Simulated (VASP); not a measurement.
Here is a VASP 6.6.1 calculation.

The input POSCAR:

```
Al33N32
1.0
    8.7554440000      0.0000000000      0.0000000000
    0.0000000000      8.7554440000      0.0000000000
    0.0000000000      0.0000000000      8.7554440000
Al N
33 32
Direct
    0.9992410000      0.9987240000      0.9982380000
    0.9943540000      0.9939300000      0.4983910000
    0.9943550000      0.4989400000      0.9934580000
    0.0005160000      0.5000650000      0.4996050000
    0.4993960000      0.9939500000      0.9934440000
    0.5005040000      0.0001430000      0.4995920000
    0.5005150000      0.5001410000      0.9995610000
    0.5235950000      0.5229860000      0.5223650000
    0.2503450000      0.2500130000      0.9992070000
    0.2278470000      0.2273850000      0.5205890000
    0.2519040000      0.7563490000      0.9930680000
    0.2507030000      0.7500190000      0.4992890000
    0.7566690000      0.2514780000      0.9930960000
    0.7503880000      0.2503190000      0.4992650000
    0.7517520000      0.7512930000      0.9980590000
    0.7568360000      0.7564850000      0.4979570000
    0.2504180000      0.9997290000      0.2495650000
    0.2520760000      0.9934990000      0.7558250000
    0.2281490000      0.5209370000      0.2268370000
    0.2507850000      0.4996960000      0.7495180000
    0.7567390000      0.9935460000      0.2509980000
    0.7518180000      0.9985330000      0.7507970000
    0.7504450000      0.4997530000      0.2498360000
    0.7569580000      0.4984040000      0.7559500000
    0.0000160000      0.2501540000      0.2496440000
    0.9938610000      0.2515950000      0.7559400000
    0.9938400000      0.7563920000      0.2511880000
    0.9988590000      0.7514040000      0.7508670000
    0.5212080000      0.2279380000      0.2272650000
    0.5000450000      0.2504200000      0.7496160000
    0.4999770000      0.7500850000      0.2499620000
    0.4987850000      0.7565690000      0.7561200000
    0.3762020000      0.3763120000      0.3761100000
    0.1257210000      0.1253950000      0.1249780000
    0.1129430000      0.1125260000      0.6376740000
    0.1129820000      0.6381010000      0.1122880000
    0.1258620000      0.6250120000      0.6245200000
    0.6381630000      0.1127980000      0.1124100000
    0.6252920000      0.1255190000      0.6245420000
    0.6252790000      0.6250150000      0.1250880000
    0.6389810000      0.6386830000      0.6382120000
    0.3755170000      0.3753390000      0.1398880000
    0.3757050000      0.3754550000      0.6096690000
    0.3757270000      0.8754910000      0.1262710000
    0.3757600000      0.8752980000      0.6230780000
    0.8757100000      0.3754460000      0.1262610000
    0.8755470000      0.3753650000      0.6230820000
    0.8755580000      0.8752160000      0.1227350000
    0.8756540000      0.8753220000      0.6267120000
    0.3754990000      0.1403090000      0.3749100000
    0.3757720000      0.1267240000      0.8750520000
    0.3757030000      0.6101530000      0.3750360000
    0.3756660000      0.6235910000      0.8748840000
    0.8757580000      0.1267140000      0.3749890000
    0.8755330000      0.1231340000      0.8748150000
    0.8754950000      0.6235650000      0.3750140000
    0.8756680000      0.6272320000      0.8748460000
    0.1405860000      0.3752880000      0.3748970000
    0.1270780000      0.3754510000      0.8750390000
    0.1270850000      0.8754900000      0.3750110000
    0.1235810000      0.8752200000      0.8747050000
    0.6103410000      0.3755160000      0.3750550000
    0.6239070000      0.3754200000      0.8748250000
    0.6238790000      0.8752460000      0.3749520000
    0.6276230000      0.8753530000      0.8748880000
```

The input INCAR.step1:

```
SYSTEM = Al33N32
PREC = Accurate ; ENCUT = 520
EDIFF = 1E-5 ; ISMEAR = -1
SIGMA = 0.05 ; LREAL = Auto
LASPH = .True. ; NELM = 120
ALGO = Normal ; ISIF = 2
LWAVE = .True. ; NBANDS = 168
GGA = PE ; NELECT = 258.0
ISYM = -1 ; GGA_COMPAT = .False.
```

Contents of INCAR.step2:

```
SYSTEM = Al33N32
PREC = Accurate ; ENCUT = 520
EDIFF = 1E-6 ; ISMEAR = -1
SIGMA = 0.05 ; LREAL = Auto
LASPH = .True. ; NELM = 120
ALGO = Normal ; ISIF = 2
LWAVE = .False. ; LCHARG = .True.
GGA = PE ; LHFCALC = .True.
HFSCREEN = 0.2079 ; PRECFOCK = Fast
LELF = .True. ; LVHAR = .True.
NBANDS = 168 ; ISTART = 1
NELECT = 258.0 ; ISYM = -1
GGA_COMPAT = .False.
```

File KPOINTS:

```
explicit points
1
Reciprocal
  0.25000000   0.25000000   0.25000000 1
```

Potentials or basis: VASP PAW PBE potentials, release 64 (Al, N).

The run is started by

```sh
$ cat potpaw_PBE.64/Al/POTCAR potpaw_PBE.64/N/POTCAR > POTCAR
$ cp INCAR.step1 INCAR
$ mpirun -np 1 vasp_std > vasp.out
$ cp INCAR.step2 INCAR
$ mpirun -np 1 vasp_std > vasp.out
```

(1) What does it give for the largest force?

Answers

(1) 0.265 eV/Å.

Caveat: the cell carries a net charge on a neutralising background, which shifts energy and pressure; the PAW data sets were made with another functional, which shifts forces and pressure a little.

Run time: the HSE06 single point behind this (65 atoms in its input) took 22 min of wall time on one MPI rank of AMD EPYC 7R13 (Zen 3). The host was shared with other jobs, which can slow a run.
